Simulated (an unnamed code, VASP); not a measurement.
**CoBi: VASP beside the unnamed code**

```
Co Bi
1.0
    -0.05401    2.67333    2.67333
     2.67333   -0.05401    2.67333
     2.67333    2.67333   -0.05401
Co Bi
1 1
Cartesian
  0.0000 0.0000 0.0000
  2.6463 2.6463 2.6463
```

Change from the starting cell: equal xy, yz and zx shear strains of -2 %, PAW files.

Alike in both runs: task electric field gradients; functional PBE; k mesh 13 × 13 × 13; occupations fermi-dirac, width 0.05 eV; collinear spin.

|  | VASP | unnamed code |
| --- | --- | --- |
| version | VASP 6.6.1 | unnamed code |
| potentials or method | VASP PAW PBE potentials, release 64 (Co, Bi_d) | PAW with the unnamed code's default frozen-core files, scalar-relativistic |
| plane-wave cutoff (eV) | 520 | 420 |
| valence electrons in the cell | 24 | 32 |

VASP gave:

- pressure (GPa): 0.0
- traceless stress, the component that is largest in VASP (GPa): 0.20
- net moment per atom (μB): 0.27
- size of the moment on the site where the two differ most (μB): 0.03
- size of Vzz on the site where it differs most (V/Å²): 33.8

**Question.** Which values does the unnamed code return?

**Answer.** Pressure (GPa): 0.0; traceless stress, the component that is largest in VASP (GPa): 0.21; net moment per atom (μB): 0.27; size of the moment on the site where the two differ most (μB): 0.02; size of Vzz on the site where it differs most (V/Å²): 35.1.

Site moments also hang on the region over which each program counts them. With one functional, cell and mesh, what is left measures potentials, basis and numerics. VASP's potentials hold 24 valence electrons a cell and the unnamed code's 32, so a difference there can come from the potentials and not from the codes.

Neither program's run includes spin-orbit coupling.
